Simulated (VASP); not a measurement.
Set up this calculation in VASP 6.6.1, as the native input.

```
Task                   : single point
Functional             : r2SCAN
Potentials or basis    : VASP PAW PBE potentials, release 64 (P, Ga_d, As)
Cutoff                 : 520 eV
k mesh                 : 6 × 4 × 6
Occupations            : gaussian, width 0.01 eV
Spin                   : no spin polarisation
Dipole correction      : no
Further INCAR settings : ALGO = Normal; EDIFF = 1e-06; NBANDS = 46
```

Crystal: Ga4As3P.

```
P Ga As
1.0
     3.97033    0.00000    0.00000
     0.00000    7.93805    0.00000
     0.00000    0.00000    5.60666
P Ga As
1 4 3
Direct
  0.00000 0.00000 0.99993
  0.50000 0.00000 0.76232
  0.00000 0.75674 0.24577
  0.50000 0.50000 0.74606
  0.00000 0.24326 0.24577
  0.50000 0.75372 0.49999
  0.00000 0.50000 0.00017
  0.50000 0.24628 0.49999
```

The input as run:

POSCAR

```
Ga4As3P
1.0
    3.9703273764      0.0000000000      0.0000000000
    0.0000000000      7.9380511619      0.0000000000
    0.0000000000      0.0000000000      5.6066590795
P Ga As
1 4 3
Direct
    0.0000000000      0.0000000000     -0.0000724647
    0.5000000000      0.0000000000      0.7623229516
    0.0000000000      0.7567433926      0.2457707999
    0.5000000000      0.5000000000      0.7460645278
    0.0000000000      0.2432566074      0.2457707999
    0.5000000000      0.7537233582      0.4999858221
    0.0000000000      0.5000000000      0.0001717412
    0.5000000000      0.2462766418      0.4999858221
```

INCAR.step1

```
PREC = Accurate
ENCUT = 520
ISMEAR = 0
SIGMA = 0.01
LREAL = F
LASPH = T
NELM = 100
NBANDS = 46
GGA = PE
ALGO = Normal
EDIFF = 1E-4
LWAVE = T
LCHARG = F
KPAR = 4
```

INCAR.step2

```
PREC = Accurate
ENCUT = 520
EDIFF = 1E-6
ISMEAR = 0
SIGMA = 0.01
LREAL = F
LASPH = T
NELM = 100
ALGO = Normal
ISIF = 2
LWAVE = F
LCHARG = T
METAGGA = R2SCAN
LMIXTAU = T
LVHAR = T
NBANDS = 46
ISTART = 1
KPAR = 4
```

KPOINTS

```
Automatic mesh
0
Gamma
  6 4 6
```

Potentials or basis: VASP PAW PBE potentials, release 64 (P, Ga_d, As).

Command:

```bash
$ cat potpaw_PBE.64/P/POTCAR potpaw_PBE.64/Ga_d/POTCAR potpaw_PBE.64/As/POTCAR > POTCAR
$ cp INCAR.step1 INCAR
$ mpirun -np 4 vasp_std > vasp.out
$ cp INCAR.step2 INCAR
$ mpirun -np 4 vasp_std > vasp.out
```

It gave:

```
Pressure               : 0.0 GPa
Largest force          : 0.009 eV/Å
Band gap on the k mesh : 1.24 eV
```

Caveat: the PAW data sets were made with another functional, which shifts forces and pressure a little.

Wall time 5.7 min on 4 MPI ranks on Intel(R) Xeon(R) Platinum 8259CL CPU @ 2.50GHz (Skylake/Cascade Lake), with other jobs on the host, peak memory 0.51 GiB a rank.
